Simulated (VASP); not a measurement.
# Hf (P6_3/mmc) in VASP: single point with PBEsol

Aim: the single point of Hf with PBEsol.

Everything below comes from runs of VASP 6.6.1. Logs are shortened: lines on timing, memory, paths and dates and some standing lists are left out, and cuts for length are marked.

### Step 1. The cell of the first run

Symmetry: P6_3/mmc, No. 194, hexagonal system. The conventional cell has a = 3.161 Å, b = 3.161 Å, c = 4.995 Å, α = 90.00°, β = 90.00°, γ = 120.00°. Within 4.1 Å of Hf (site symmetry -6m2) lie 12 Hf at 3.09 to 3.16 Å.

### Step 2. Single point, PBEsol

The input, INCAR:

```
PREC = Accurate
ENCUT = 500
EDIFF = 1E-6
ISMEAR = 0
SIGMA = 0.1
LREAL = F
LASPH = T
NELM = 120
ALGO = Normal
ISIF = 2
LWAVE = F
LCHARG = F
GGA = PS
NBANDS = 17
GGA_COMPAT = F
```

The input, KPOINTS:

```
Automatic mesh
0
Gamma
  15 15 8
```

The input, POSCAR:

```
Hf
1.0
    3.1605956827      0.0000000000      0.0000000000
   -1.5802978414      2.7371561523      0.0000000000
    0.0000000000      0.0000000000      4.9951444046
Hf
2
Direct
    0.3333333333      0.6666666667      0.2500000000
    0.6666666667      0.3333333333      0.7500000000
```

Potentials or basis: VASP PAW PBE potentials, release 64 (Hf_pv).

Run with:

```bash
> cat potpaw_PBE.64/Hf_pv/POTCAR > POTCAR
> mpirun -np 1 vasp_std > vasp.out
```

OUTCAR:

```text
PREC = Accurate
   ENCUT = 500
   EDIFF = 1E-6
   ISMEAR = 0
   LREAL = F
   LASPH = T
   NELM = 120
   ISIF = 2
   GGA = PS

 ion  position               nearest neighbor table
   1  0.333  0.667  0.250-   2 3.09   2 3.09   2 3.09   2 3.09   2 3.09   2 3.09
   2  0.667  0.333  0.750-   1 3.09   1 3.09   1 3.09   1 3.09   1 3.09   1 3.09

  LATTYP: Found a hexagonal cell.
 ALAT       =     3.1605956827
 C/A-ratio  =     1.5804439751

  Lattice vectors:

 A1 = (   3.1605956827,   0.0000000000,   0.0000000000)
 A2 = (  -1.5802978414,   2.7371561523,   0.0000000000)
 A3 = (   0.0000000000,   0.0000000000,   4.9951444046)

Analysis of symmetry for initial positions (statically):
=====================================================================
 Subroutine PRICEL returns:
 Original cell was already a primitive cell.

 Routine SETGRP: Setting up the symmetry group for a
 hexagonal supercell.

 Subroutine GETGRP returns: Found 24 space group operations
 (whereof 12 operations were pure point group operations)
 out of a pool of 24 trial point group operations.

The static configuration has the point symmetry D_3d.
 The point group associated with its full space group is D_6h.

Analysis of symmetry for dynamics (positions and initial velocities):
=====================================================================
 Subroutine PRICEL returns:
 Original cell was already a primitive cell.

 Routine SETGRP: Setting up the symmetry group for a
 hexagonal supercell.

 Subroutine GETGRP returns: Found 24 space group operations
 (whereof 12 operations were pure point group operations)
 out of a pool of 24 trial point group operations.

The dynamic configuration has the point symmetry D_3d.
 The point group associated with its full space group is D_6h.

 Subroutine INISYM returns: Found 24 space group operations
 (whereof 12 operations are pure point group operations),
 and found     1 'primitive' translations

----------------------------------------------------------------------------------------

                                     Primitive cell

  volume of cell :      43.2132

  direct lattice vectors                    reciprocal lattice vectors
     3.160595683  0.000000000  0.000000000     0.316396053  0.182671347  0.000000000
    -1.580297841  2.737156152  0.000000000     0.000000000  0.365342693  0.000000000
     0.000000000  0.000000000  4.995144405     0.000000000  0.000000000  0.200194413

  length of vectors
     3.160595683  3.160595683  4.995144405     0.365342693  0.365342693  0.200194413

  position of ions in fractional coordinates (direct lattice)
     0.333333333  0.666666667  0.250000000
     0.666666667  0.333333333  0.750000000

  ion indices of the primitive-cell ions
   primitive index   ion index
                 1           1
                 2           2

----------------------------------------------------------------------------------------

 KPOINTS: Automatic mesh

Automatic generation of k-mesh.
 Grid dimensions read from file:
 generate k-points for:   15   15    8

 Generating k-lattice:

  Cartesian coordinates                     Fractional coordinates (reciprocal lattice)
     0.021093070  0.012178090  0.000000000     0.066666667 -0.000000000  0.000000000
     0.000000000  0.024356180  0.000000000     0.000000000  0.066666667  0.000000000
     0.000000000  0.000000000  0.025024302     0.000000000  0.000000000  0.125000000

  Length of vectors
     0.024356180  0.024356180  0.025024302

  Shift w.r.t. Gamma in fractional coordinates (k-lattice)
     0.000000000  0.000000000  0.000000000

 Subroutine IBZKPT returns following result:
 ===========================================

 Found    135 irreducible k-points:

 Following reciprocal coordinates:
            Coordinates               Weight
  0.000000  0.000000  0.000000      1.000000
  0.066667  0.000000  0.000000      6.000000
  0.133333  0.000000  0.000000      6.000000
  0.200000  0.000000  0.000000      6.000000
  0.266667  0.000000  0.000000      6.000000
  0.333333  0.000000  0.000000      6.000000
[... 16 lines left out ...]
  0.333333  0.200000  0.000000     12.000000
  0.400000  0.200000  0.000000      6.000000
 [... further k-points ...]
   k-points           NKPTS =    135   k-points in BZ     NKDIM =    135   number of bands    NBANDS=     17
   number of dos      NEDOS =    301   number of ions     NIONS =      2
   total plane-waves  NPLWV =  20736
   dimension x,y,z NGX =    24 NGY =   24 NGZ =   36
   dimension x,y,z NGXF=    48 NGYF=   48 NGZF=   72
   ions per type =               2
   NGX,Y,Z   is equivalent  to a cutoff of  12.62, 12.62, 11.98 a.u.
   NGXF,Y,Z  is equivalent  to a cutoff of  25.25, 25.25, 23.96 a.u.
 SYSTEM =  unknown system
   PREC   = accura    normal or accurate (medium, high low for compatibility)
   ISTART =      0    job   : 0-new  1-cont  2-samecut
   ICHARG =      2    charge: 1-file 2-atom 10-const
   ISPIN  =      1    spin polarized calculation?
   LNONCOLLINEAR =      F non collinear calculations
   LSORBIT =      F    spin-orbit coupling
   LASPH  =      T    aspherical Exc in radial PAW
   ENCUT  =  500.0 eV  36.75 Ry    6.06 a.u.   5.76  5.76  9.11*2*pi/ulx,y,z
   NELM   =    120;   NELMIN=  2; NELMDL= -5     # of ELM steps
   EDIFF  = 0.1E-05   stopping-criterion for ELM
   LREAL  =      F    real-space projection
   EDIFFG = 0.1E-04   stopping-criterion for IOM
   NSW    =      0    number of steps for IOM
   IBRION =     -1    ionic relax: 0-MD 1-quasi-New 2-CG
   NFREE  =      0    steps in history (QN), initial steepest desc. (CG)
   ISIF   =      2    stress and relaxation
   ISYM   =      2    0-nonsym 1-usesym 2-fastsym
   POTIM  = 0.5000    time-step for ionic-motion
   TEBEG  =    0.0;   TEEND  =   0.0 temperature during run
   PSTRESS=    0.0 pullay stress
   NELECT =      20.0000    total number of electrons
   NUPDOWN=      -1.0000    fix difference up-down
   EMIN   =  10.00;   EMAX   =-10.00  energy-range for DOS
   EFERMI =   0.00;   METHOD = LEGACY
   ISMEAR =     0;   SIGMA  =   0.10  broadening in eV -4-tet -1-fermi 0-gaus
   EFERMI_NEDOS =   21; number of points for ismear=-14 and -15
   IALGO  =     38    algorithm
   IMIX   =      4    mixing-type and parameters
     AMIX     =   0.40;   BMIX     =  1.00
     AMIX_MAG =   1.60;   BMIX_MAG =  1.00
  volume/ion in A,a.u.               =      21.61       145.81
  Fermi-wavevector in a.u.,A,eV,Ry     =   1.266327  2.393012 21.818097  1.603585
  Thomas-Fermi vector in A             =   2.399534
   LORBIT       =      0    0 simple, 1 ext, 2 COOP (PROOUT), +10 PAW based schemes
   GGA     = PS    functional components
   LHFCALC =     F    Hartree Fock is set to
   AEXX    =    0.0000 exact exchange contribution
   IVDW    =     0    specifies the selected vdW correction
   LEPSILON=     F    determine dielectric tensor
   LRPA    =     F    only Hartree local field effects (RPA)
 non-spin polarized calculation
 Gauss-broadening in eV      SIGMA  =   0.10
  energy-cutoff  :      500.00
  volume of cell :       43.21
 maximum number of plane-waves:      1114
 NGX is ok and might be reduce to    24

 number of electron      19.9999997 magnetization

 Free energy of the ion-electron system (eV)
  ---------------------------------------------------
  ext. energy  EPLUGINS =         0.00000000
  ---------------------------------------------------
  free energy    TOTEN  =       -21.01000585 eV

  energy without entropy =      -21.00257424  energy(sigma->0) =      -21.00629004

 E-fermi :   5.0073     XC(G=0): -11.5514

 val. band max:        4.9887452144   @ k =   0.0667   0.0667   0.1250
 cond. band min:       5.0213008682   @ k =   0.0667   0.0000   0.5000
 fundamental gap:      0.0325556538
 Fermi energy:         5.0072590058

 k-point     1 :       0.0000    0.0000    0.0000
  band No.  band energies     occupation
      1     -26.0117      2.00000
      2     -25.1694      2.00000
      3     -25.1694      2.00000
      4     -25.0288      2.00000
      5     -25.0249      2.00000
      6     -25.0249      2.00000
[... 9 lines left out ...]
     16       7.6822      0.00000
     17      10.5137      0.00000

 k-point     2 :       0.0667    0.0000    0.0000
  band No.  band energies     occupation
      1     -25.9987      2.00000
      2     -25.1974      2.00000
      3     -25.1788      2.00000
      4     -25.0546      2.00000
      5     -25.0348      2.00000
      6     -25.0285      2.00000
[... 9 lines left out ...]
     16       7.5454      0.00000
     17      10.6275      0.00000

 k-point     3 :       0.1333    0.0000    0.0000
  band No.  band energies     occupation
      1     -25.9607      2.00000
      2     -25.2766      2.00000
      3     -25.2049      2.00000
      4     -25.1369      2.00000
      5     -25.0528      2.00000
      6     -25.0394      2.00000
[... 9 lines left out ...]
     16       7.5335      0.00000
     17      10.8912      0.00000

 k-point     4 :       0.2000    0.0000    0.0000
  band No.  band energies     occupation
      1     -25.9010      2.00000
      2     -25.3932      2.00000
      3     -25.2542      2.00000
      4     -25.2419      2.00000
      5     -25.0831      2.00000
      6     -25.0565      2.00000
[... 9 lines left out ...]
     16       8.1302      0.00000
     17      11.1791      0.00000
[... 343 lines left out ...]
      1     -25.6705      2.00000
      2     -25.6389      2.00000
      3     -25.5919      2.00000
      4     -25.3874      2.00000
      5     -25.2464      2.00000
      6     -25.2302      2.00000
[... 9 lines left out ...]
     16      11.1940      0.00000
     17      11.5541      0.00000

 k-point    23 :       0.3333    0.2000    0.0000
  band No.  band energies     occupation
      1     -25.7283      2.00000
      2     -25.5926      2.00000
      3     -25.5658      2.00000
      4     -25.4506      2.00000
      5     -25.3030      2.00000
      6     -25.2602      2.00000
[... 9 lines left out ...]
     16      11.1767      0.00000
     17      12.1495      0.00000

 k-point    24 :       0.4000    0.2000    0.0000
  band No.  band energies     occupation
      1     -25.7484      2.00000
      2     -25.5851      2.00000
      3     -25.5302      2.00000
      4     -25.4813      2.00000
      5     -25.3327      2.00000
      6     -25.2705      2.00000
[... 9 lines left out ...]
     16      11.1697      0.00000
     17      11.6622      0.00000

 [... further k-points ...]

------------------------ aborting loop because EDIFF is reached ----------------------------------------

  FORCE on cell =-STRESS in cart. coord.  units (eV):
  Direction    XX          YY          ZZ          XY          YZ          ZX
  --------------------------------------------------------------------------------------
  -------------------------------------------------------------------------------------
  Total       -0.0937195     -0.0937195     -0.1181058      0.0000000      0.0000000      0.0000000
  in kB       -3.4747518     -3.4747518     -4.3789019      0.0000000      0.0000000      0.0000000
  external PRESSURE =      -3.7761352 kB  Pullay stress =       0.0000000 kB

 VOLUME and BASIS-vectors are now :
 -----------------------------------------------------------------------------
  energy-cutoff  :      500.00
  volume of cell :       43.21
      direct lattice vectors                 reciprocal lattice vectors
     3.160595683  0.000000000  0.000000000     0.316396053  0.182671347  0.000000000
    -1.580297841  2.737156152  0.000000000     0.000000000  0.365342693  0.000000000
     0.000000000  0.000000000  4.995144405     0.000000000  0.000000000  0.200194413

 POSITION                                       TOTAL-FORCE (eV/Angst)
 -----------------------------------------------------------------------------------
     -0.00000      1.82477      1.24879        -0.000000      0.000000      0.000000
      1.58030      0.91239      3.74636         0.000000     -0.000000      0.000000
 -----------------------------------------------------------------------------------
    total drift:                               -0.000000      0.000000     -0.000000

  FREE ENERGIE OF THE ION-ELECTRON SYSTEM (eV)
  ---------------------------------------------------
  free  energy   TOTEN  =       -21.0100058489 eV

  energy  without entropy=      -21.0025742406  energy(sigma->0) =      -21.00629004
```

Wall time 54 s (1 thread of Intel Xeon 8481C, shared host); peak memory 0.21 GiB.

What came out:

- Free energy: -21.0100 eV
- Pressure: -0.4 GPa
- Band gap on the k mesh: zero (bands 10 and 11 overlap by 1.61 eV)

Stress tensor (GPa, compression positive):
```
-0.35  0.00  0.00
 0.00 -0.35  0.00
 0.00  0.00 -0.44
```

Caveat: the PAW data sets were made with another functional, which shifts forces and pressure a little; spin-orbit coupling is left out, which moves the levels of the heavy elements.

The gap in the log of VASP goes by the Fermi energy; the results here count the filled bands.